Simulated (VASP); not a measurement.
# Co (P6/mmm) in VASP: notebook

The runs below take Co through single point, with revPBE.

Program: VASP 6.6.1. These are calculated values, not measurements. Logs are shortened: lines on timing, memory, paths and dates and some standing lists are left out, and cuts for length are marked.

### Step 1. The cell of the first run

Symmetry: P6/mmm, No. 191, hexagonal system. Conventional cell: a = 3.823 Å, b = 3.823 Å, c = 2.352 Å, α = 90.00°, β = 90.00°, γ = 120.00°. Co (site symmetry 6/mmm) has 14 Co at 2.35 to 2.50 Å within 3.1 Å. Within 2.9 Å of Co (site symmetry -6m2) lie 11 Co at 2.21 to 2.50 Å.

This isn't the form of Co at room conditions, which is hcp.

### Step 2. Single point, revPBE, collinear spin, ferromagnetic start (9.92 Å³/atom)

The input, INCAR:

```
SYSTEM = Co
PREC = Accurate ; ENCUT = 600
EDIFF = 1E-6 ; ISMEAR = -1
SIGMA = 0.05 ; LREAL = .False.
LASPH = .True. ; NELM = 200
ALGO = Normal ; ISIF = 2
LWAVE = .False. ; LCHARG = .True.
ISPIN = 2 ; MAGMOM = 1.721 1.771 1.771
LORBIT = 11 ; LMAXMIX = 4
GGA = RE ; LELF = .True.
LVHAR = .True. ; NBANDS = 24
GGA_COMPAT = .False.
```

The input, KPOINTS:

```
regular mesh
0
Gamma
  10 10 14
  0 0 0
```

The input, POSCAR:

```
Co
1.0
    3.8228958593      0.0000000000      0.0000000000
   -1.9114479297      3.3107249302      0.0000000000
    0.0000000000      0.0000000000      2.3518588819
Co
3
Direct
    1.0000000000      1.0000000000      0.0000000000
    0.3333333333      0.6666666667      0.5000000000
    0.6666666667      0.3333333333      0.5000000000
```

Potentials or basis: VASP PAW PBE potentials, release 64 (Co).

On the command line:

```
cat potpaw_PBE.64/Co/POTCAR > POTCAR
mpirun -np 1 vasp_std > vasp.out
```

OUTCAR:

```text
SYSTEM = Co
   PREC = Accurate
   ENCUT = 600
   EDIFF = 1E-6
   ISMEAR = -1
   LREAL = .False.
   LASPH = .True.
   NELM = 200
   ISIF = 2
   ISPIN = 2
   LORBIT = 11
   GGA = RE

 ion  position               nearest neighbor table
   1  0.000  0.000  0.000-   2 2.50   3 2.50   2 2.50   3 2.50   3 2.50   3 2.50   2 2.50   2 2.50
                             3 2.50   3 2.50   2 2.50   2 2.50
   2  0.333  0.667  0.500-   3 2.21   3 2.21   3 2.21   1 2.50   1 2.50   1 2.50   1 2.50   1 2.50
                             1 2.50
   3  0.667  0.333  0.500-   2 2.21   2 2.21   2 2.21   1 2.50   1 2.50   1 2.50   1 2.50   1 2.50
                             1 2.50

  LATTYP: Found a hexagonal cell.
 ALAT       =     3.8228958593
 C/A-ratio  =     0.6152034919

  Lattice vectors:

 A1 = (   3.8228958593,   0.0000000000,   0.0000000000)
 A2 = (  -1.9114479297,   3.3107249302,   0.0000000000)
 A3 = (   0.0000000000,   0.0000000000,   2.3518588819)

Analysis of symmetry for initial positions (statically):
=====================================================================
 Subroutine PRICEL returns:
 Original cell was already a primitive cell.

 Routine SETGRP: Setting up the symmetry group for a
 hexagonal supercell.

 Subroutine GETGRP returns: Found 24 space group operations
 (whereof 24 operations were pure point group operations)
 out of a pool of 24 trial point group operations.

The static configuration has the point symmetry D_6h.

Analysis of symmetry for dynamics (positions and initial velocities):
=====================================================================
 Subroutine PRICEL returns:
 Original cell was already a primitive cell.

 Routine SETGRP: Setting up the symmetry group for a
 hexagonal supercell.

 Subroutine GETGRP returns: Found 24 space group operations
 (whereof 24 operations were pure point group operations)
 out of a pool of 24 trial point group operations.

The dynamic configuration has the point symmetry D_6h.

Analysis of structural, dynamic, and magnetic symmetry:
=====================================================================
 Subroutine PRICEL returns:
 Original cell was already a primitive cell.

 Routine SETGRP: Setting up the symmetry group for a
 hexagonal supercell.

 Subroutine GETGRP returns: Found 24 space group operations
 (whereof 24 operations were pure point group operations)
 out of a pool of 24 trial point group operations.

The overall configuration has the point symmetry D_6h.

 Subroutine INISYM returns: Found 24 space group operations
 (whereof 24 operations are pure point group operations),
 and found     1 'primitive' translations

----------------------------------------------------------------------------------------

                                     Primitive cell

  volume of cell :      29.7664

  direct lattice vectors                    reciprocal lattice vectors
     3.822895859  0.000000000  0.000000000     0.261581805  0.151024326  0.000000000
    -1.911447930  3.310724930  0.000000000     0.000000000  0.302048651  0.000000000
     0.000000000  0.000000000  2.351858882     0.000000000  0.000000000  0.425195579

  length of vectors
     3.822895859  3.822895859  2.351858882     0.302048651  0.302048651  0.425195579

  position of ions in fractional coordinates (direct lattice)
     0.000000000  0.000000000  0.000000000
     0.333333333  0.666666667  0.500000000
     0.666666667  0.333333333  0.500000000

  ion indices of the primitive-cell ions
   primitive index   ion index
                 1           1
                 2           2
                 3           3

----------------------------------------------------------------------------------------

 KPOINTS: regular mesh

Automatic generation of k-mesh.
 Grid dimensions read from file:
 generate k-points for:   10   10   14

 Generating k-lattice:

  Cartesian coordinates                     Fractional coordinates (reciprocal lattice)
     0.026158181  0.015102433  0.000000000     0.100000000  0.000000000  0.000000000
     0.000000000  0.030204865  0.000000000     0.000000000  0.100000000  0.000000000
     0.000000000  0.000000000  0.030371113     0.000000000  0.000000000  0.071428571

  Length of vectors
     0.030204865  0.030204865  0.030371113

  Shift w.r.t. Gamma in fractional coordinates (k-lattice)
     0.000000000  0.000000000  0.000000000

 Subroutine IBZKPT returns following result:
 ===========================================

 Found    112 irreducible k-points:

 Following reciprocal coordinates:
            Coordinates               Weight
  0.000000  0.000000  0.000000      1.000000
  0.100000  0.000000  0.000000      6.000000
  0.200000  0.000000  0.000000      6.000000
  0.300000  0.000000  0.000000      6.000000
  0.400000  0.000000  0.000000      6.000000
  0.500000  0.000000  0.000000      3.000000
[... 16 lines left out ...]
  0.300000  0.100000  0.071429     24.000000
  0.400000  0.100000  0.071429     24.000000
 [... further k-points ...]
   k-points           NKPTS =    112   k-points in BZ     NKDIM =    112   number of bands    NBANDS=     24
   number of dos      NEDOS =    301   number of ions     NIONS =      3
   total plane-waves  NPLWV =  20480
   dimension x,y,z NGX =    32 NGY =   32 NGZ =   20
   dimension x,y,z NGXF=    64 NGYF=   64 NGZF=   40
   ions per type =               3
   NGX,Y,Z   is equivalent  to a cutoff of  13.92, 13.92, 14.14 a.u.
   NGXF,Y,Z  is equivalent  to a cutoff of  27.83, 27.83, 28.27 a.u.
 SYSTEM =  Co
   PREC   = accura    normal or accurate (medium, high low for compatibility)
   ISTART =      0    job   : 0-new  1-cont  2-samecut
   ICHARG =      2    charge: 1-file 2-atom 10-const
   ISPIN  =      2    spin polarized calculation?
   LNONCOLLINEAR =      F non collinear calculations
   LSORBIT =      F    spin-orbit coupling
   LASPH  =      T    aspherical Exc in radial PAW
   ENCUT  =  600.0 eV  44.10 Ry    6.64 a.u.   7.64  7.64  4.70*2*pi/ulx,y,z
   NELM   =    200;   NELMIN=  2; NELMDL= -5     # of ELM steps
   EDIFF  = 0.1E-05   stopping-criterion for ELM
   LREAL  =      F    real-space projection
   EDIFFG = 0.1E-04   stopping-criterion for IOM
   NSW    =      0    number of steps for IOM
   IBRION =     -1    ionic relax: 0-MD 1-quasi-New 2-CG
   NFREE  =      0    steps in history (QN), initial steepest desc. (CG)
   ISIF   =      2    stress and relaxation
   ISYM   =      2    0-nonsym 1-usesym 2-fastsym
   POTIM  = 0.5000    time-step for ionic-motion
   TEBEG  =    0.0;   TEEND  =   0.0 temperature during run
   PSTRESS=    0.0 pullay stress
   NELECT =      27.0000    total number of electrons
   NUPDOWN=      -1.0000    fix difference up-down
   EMIN   =  10.00;   EMAX   =-10.00  energy-range for DOS
   EFERMI =   0.00;   METHOD = LEGACY
   ISMEAR =    -1;   SIGMA  =   0.05  broadening in eV -4-tet -1-fermi 0-gaus
   EFERMI_NEDOS =   21; number of points for ismear=-14 and -15
   IALGO  =     38    algorithm
   IMIX   =      4    mixing-type and parameters
     AMIX     =   0.40;   BMIX     =  1.00
     AMIX_MAG =   1.60;   BMIX_MAG =  1.00
  volume/ion in A,a.u.               =       9.92        66.96
  Fermi-wavevector in a.u.,A,eV,Ry     =   1.584725  2.994695 34.169021  2.511352
  Thomas-Fermi vector in A             =   2.684298
   LORBIT       =     11    0 simple, 1 ext, 2 COOP (PROOUT), +10 PAW based schemes
   GGA     = RE    functional components
   LHFCALC =     F    Hartree Fock is set to
   AEXX    =    0.0000 exact exchange contribution
   IVDW    =     0    specifies the selected vdW correction
   LEPSILON=     F    determine dielectric tensor
   LRPA    =     F    only Hartree local field effects (RPA)
 spin polarized calculation
  energy-cutoff  :      600.00
  volume of cell :       29.77
 maximum number of plane-waves:      1042
 NGX is ok and might be reduce to    32

 number of electron      26.9999994 magnetization       4.7192678

 Free energy of the ion-electron system (eV)
  ---------------------------------------------------
  ext. energy  EPLUGINS =         0.00000000
  ---------------------------------------------------
  free energy    TOTEN  =       -19.29824882 eV

  energy without entropy =      -19.28028029  energy(sigma->0) =      -19.28926455

 E-fermi :  11.8175     XC(G=0): -13.8529

 val. band max:       11.8077546393   @ k =   0.0000   0.0000   0.5000
 cond. band min:      11.8191210116   @ k =   0.4000   0.0000   0.4286
 fundamental gap:      0.0113663723
 Fermi energy:        11.8174644151

 spin component 1

 k-point     1 :       0.0000    0.0000    0.0000
  band No.  band energies     occupation
      1       2.2606      1.00000
      2       6.6080      1.00000
      3       8.0468      1.00000
      4       8.0468      1.00000
      5       8.0806      1.00000
      6       8.0806      1.00000
[... 16 lines left out ...]
     23      28.9779      0.00000
     24      36.3304      0.00000
[... 598 lines left out ...]
      2       5.9618      1.00000
      3       6.2843      1.00000
      4       7.8007      1.00000
      5       7.8721      1.00000
      6       8.1140      1.00000
[... 16 lines left out ...]
     23      31.3599      0.00000
     24      31.8420      0.00000

 [... further k-points ...]

 spin component 2

 k-point     1 :       0.0000    0.0000    0.0000
  band No.  band energies     occupation
      1       2.2652      1.00000
      2       7.7090      1.00000
      3       9.1334      1.00000
      4       9.1334      1.00000
      5       9.1626      1.00000
      6       9.1626      1.00000
[... 16 lines left out ...]
     23      29.1532      0.00000
     24      36.6821      0.00000
[... 598 lines left out ...]
      2       6.2663      1.00000
      3       7.1414      1.00000
      4       9.0759      1.00000
      5       9.2135      1.00000
      6       9.4269      1.00000
[... 16 lines left out ...]
     23      31.6393      0.00000
     24      32.0355      0.00000

 [... further k-points ...]
[... 5 lines left out ...]
  --------------------------------------------------------------------------------------
  -------------------------------------------------------------------------------------
  Total        6.0660989      6.0660989      5.7090571     -0.0000000      0.0000000     -0.0000000
  in kB      326.5075589    326.5075589    307.2897988     -0.0000000      0.0000000     -0.0000000
  external PRESSURE =     320.1016388 kB  Pullay stress =       0.0000000 kB

 VOLUME and BASIS-vectors are now :
 -----------------------------------------------------------------------------
  energy-cutoff  :      600.00
  volume of cell :       29.77
      direct lattice vectors                 reciprocal lattice vectors
     3.822895859  0.000000000  0.000000000     0.261581805  0.151024326  0.000000000
    -1.911447930  3.310724930  0.000000000     0.000000000  0.302048651  0.000000000
     0.000000000  0.000000000  2.351858882     0.000000000  0.000000000  0.425195579

 POSITION                                       TOTAL-FORCE (eV/Angst)
 -----------------------------------------------------------------------------------
      0.00000      0.00000      0.00000         0.000000      0.000000      0.000000
     -0.00000      2.20715      1.17593         0.000000     -0.000000      0.000000
      1.91145      1.10357      1.17593        -0.000000      0.000000      0.000000
 -----------------------------------------------------------------------------------
    total drift:                               -0.000000      0.000000      0.000000

  FREE ENERGIE OF THE ION-ELECTRON SYSTEM (eV)
  ---------------------------------------------------
  free  energy   TOTEN  =       -19.2982488224 eV

  energy  without entropy=      -19.2802802872  energy(sigma->0) =      -19.28926455

 total charge

# of ion       s       p       d       tot
------------------------------------------
    1        0.511   0.587   7.320   8.419
    2        0.546   0.618   7.355   8.520
    3        0.546   0.618   7.355   8.520
--------------------------------------------------
tot          1.604   1.824  22.030  25.458

 magnetization (x)

# of ion       s       p       d       tot
------------------------------------------
    1       -0.009  -0.058   1.588   1.521
    2       -0.012  -0.049   1.663   1.602
    3       -0.012  -0.049   1.663   1.602
--------------------------------------------------
tot         -0.033  -0.156   4.914   4.725
```

Run time: 2.8 min. Hardware: 1 thread of Oxide Virtual Turin-like, shared host; peak memory 0.23 GiB.

Results:

```yaml
Free_energy: -19.2982 eV
Pressure: 32.0 GPa
Net_moment: 4.72 μB per cell
Site_moments: Co +1.52, +1.60 (each value once) μB
Valence_electrons_inside_the_program's_atomic_spheres: Co 8.42, 8.52 (each value once)
```

Caveat: the cell stands under pressure; the PAW data sets were made with another functional, which shifts forces and pressure a little.

### Step 3. Single point, revPBE, collinear spin, ferromagnetic start (11.28 Å³/atom)

This run uses another cell than the first one, of 11.28 Å³/atom.

The input, INCAR:

```
ALGO = Normal
EDIFF = 1E-6
ENCUT = 600
GGA = RE
GGA_COMPAT = False
ISIF = 2
ISMEAR = -1
ISPIN = 2
LASPH = True
LCHARG = True
LELF = True
LMAXMIX = 4
LORBIT = 11
LREAL = False
LVHAR = True
LWAVE = False
MAGMOM = 1.721 1.771 1.771
NBANDS = 24
NELM = 200
PREC = Accurate
SIGMA = 0.05
```

The input, KPOINTS:

```
k-points
0
Gamma
  10 10 14
```

The input, POSCAR:

```
Co
1.0
    3.9893142047      0.0000000000      0.0000000000
   -1.9946571024      3.4548474449      0.0000000000
    0.0000000000      0.0000000000      2.4542400291
Co
3
Direct
    1.0000000000      1.0000000000      0.0000000000
    0.3333333333      0.6666666667      0.5000000000
    0.6666666667      0.3333333333      0.5000000000
```

Potentials or basis: VASP PAW PBE potentials, release 64 (Co).

On the command line:

```
cat potpaw_PBE.64/Co/POTCAR > POTCAR
mpirun -np 1 vasp_std > vasp.out
```

It took 4.1 min on 1 thread of Oxide Virtual Turin-like, shared host; peak memory 0.24 GiB.

The run converged. Its results:

| Item | Value |
| --- | --- |
| Free energy | -19.6509 eV |
| Pressure | -0.5 GPa |
| Band gap on the k mesh | zero (filled and empty bands overlap) |
| Net moment | 4.99 μB per cell |
| Site moments | Co +1.66, +1.71 (each value once) μB |
| Valence electrons inside the program's atomic spheres | Co 8.16, 8.25 (each value once) |

Stress tensor (GPa, compression positive):
```
-0.72  0.00  0.00
 0.00 -0.72  0.00
 0.00  0.00 -0.08
```

Levels at points of the mesh, in eV from the Fermi level:
Spin up:
```
           k point  band 14  band 15  band 16  band 17  band 18  band 19
(0.00, 0.00, 0.00)    -1.94    -0.84    -0.84     6.18     6.18     6.19
(0.50, 0.00, 0.00)    -1.16    -1.06    -0.80    -0.69     0.24     6.46
(0.00, 0.00, 0.50)    -0.89    -0.33     0.70     1.53     9.69    10.19
(0.50, 0.00, 0.50)    -0.84    -0.52     1.56     1.75     4.94     5.56
```
Spin down:
```
           k point  band 9  band 10  band 11  band 12  band 13  band 14
(0.00, 0.00, 0.00)   -0.67    -0.67    -0.09    -0.09    -0.08    -0.08
(0.50, 0.00, 0.00)   -0.73     0.01     0.02     0.13     0.57     0.90
(0.00, 0.00, 0.50)   -0.66    -0.66     0.81     0.81     1.01     1.01
(0.50, 0.00, 0.50)   -0.71    -0.68     0.00     0.57     0.93     1.16
```

Caveat: the PAW data sets were made with another functional, which shifts forces and pressure a little.

### Step 4. Single point, revPBE, collinear spin, ferromagnetic start (11.73 Å³/atom)

This run uses another cell than the first one, of 11.73 Å³/atom.

The input, INCAR:

```
  PREC = Accurate
  ENCUT = 600
  EDIFF = 1E-6
  ISMEAR = -1
  SIGMA = 0.05
  LREAL = False
  LASPH = True
  NELM = 200
  ALGO = Normal
  ISIF = 2
  LWAVE = False
  LCHARG = True
  ISPIN = 2
  MAGMOM = 1.721 1.771 1.771
  LORBIT = 11
  LMAXMIX = 4
  GGA = RE
  LELF = True
  LVHAR = True
  NBANDS = 24
  GGA_COMPAT = False
```

The input, KPOINTS:

```
Automatic mesh
0
Gamma
  10 10 14
```

The input, POSCAR:

```
Co
1.0
    4.0418112013      0.0000000000      0.0000000000
   -2.0209056007      3.5003111776      0.0000000000
    0.0000000000      0.0000000000      2.4865363647
Co
3
Direct
    1.0000000000      1.0000000000      0.0000000000
    0.3333333333      0.6666666667      0.5000000000
    0.6666666667      0.3333333333      0.5000000000
```

On the command line:

```
cat potpaw_PBE.64/Co/POTCAR > POTCAR
mpirun -np 1 vasp_std > vasp.out
```

Run time: 3 min. Hardware: 1 thread of Oxide Virtual Turin-like, shared host; peak memory 0.25 GiB.

Results (log left out):

```yaml
Free_energy: -19.6177 eV
Pressure: -7.2 GPa
Net_moment: 5.07 μB per cell
Site_moments: Co +1.70, +1.74 (each value once) μB
Valence_electrons_inside_the_program's_atomic_spheres: Co 8.09, 8.18 (each value once)
```

Stress tensor (GPa, compression positive):
```
-7.51  0.00  0.00
 0.00 -7.51  0.00
 0.00  0.00 -6.51
```

Levels at points of the mesh, in eV from the Fermi level:
Spin up:
| k point | band 13 | band 14 | band 15 | band 16 | band 17 | band 18 | band 19 | band 20 |
| --- | --- | --- | --- | --- | --- | --- | --- | --- |
| (0.00, 0.00, 0.00) | -1.94 | -1.94 | -0.91 | -0.91 | 5.96 | 5.96 | 5.97 | 5.97 |
| (0.50, 0.00, 0.00) | -1.24 | -1.21 | -1.11 | -0.85 | -0.76 | 0.26 | 6.13 | 15.13 |
| (0.00, 0.00, 0.50) | -0.95 | -0.95 | -0.42 | 0.60 | 1.39 | 9.42 | 9.88 | 9.88 |
| (0.50, 0.00, 0.50) | -1.19 | -0.90 | -0.60 | 1.51 | 1.64 | 4.72 | 5.25 | 8.12 |
Spin down:
| k point | band 7 | band 8 | band 9 | band 10 | band 11 | band 12 | band 13 | band 14 | band 15 | band 16 |
| --- | --- | --- | --- | --- | --- | --- | --- | --- | --- | --- |
| (0.00, 0.00, 0.00) | -1.76 | -1.12 | -0.61 | -0.61 | -0.05 | -0.05 | -0.05 | -0.05 | 1.23 | 1.23 |
| (0.50, 0.00, 0.00) | -1.31 | -1.14 | -0.66 | 0.04 | 0.05 | 0.14 | 0.56 | 0.87 | 0.88 | 0.92 |
| (0.00, 0.00, 0.50) | -0.84 | -0.84 | -0.60 | -0.60 | 0.79 | 0.79 | 0.97 | 0.97 | 1.34 | 2.18 |
| (0.50, 0.00, 0.50) | -1.07 | -0.87 | -0.69 | -0.61 | 0.02 | 0.56 | 0.90 | 1.13 | 1.25 | 2.18 |

Caveat: the cell stands under tension; the PAW data sets were made with another functional, which shifts forces and pressure a little.

### Step 5. The runs side by side

| cell | gap on the mesh (eV) | pressure (GPa) | moment (μB) |
| --- | --- | --- | --- |
| a = 3.823, b = 3.823, c = 2.352 Å, angles 90.0, 90.0, 120.0°, 3 atoms | none | 32.0 | 4.72 |
| a = 3.989, b = 3.989, c = 2.454 Å, angles 90.0, 90.0, 120.0°, 3 atoms | none | -0.5 | 4.99 |
| a = 4.042, b = 4.042, c = 2.487 Å, angles 90.0, 90.0, 120.0°, 3 atoms | none | -7.2 | 5.07 |

Alike in all rows: task single point; level revPBE; potentials or basis VASP PAW PBE potentials, release 64 (Co); spin collinear, ferromagnetic start; k mesh 10 × 10 × 14; cutoff (eV) 600; smearing fermi-dirac 0.05 eV.

Caveats: the PAW data sets were made with another functional, which shifts forces and pressure a little; the cell stands under pressure (at least some runs); the cell stands under tension (at least some runs).

Absolute energies hang on the potentials; compare differences alone.
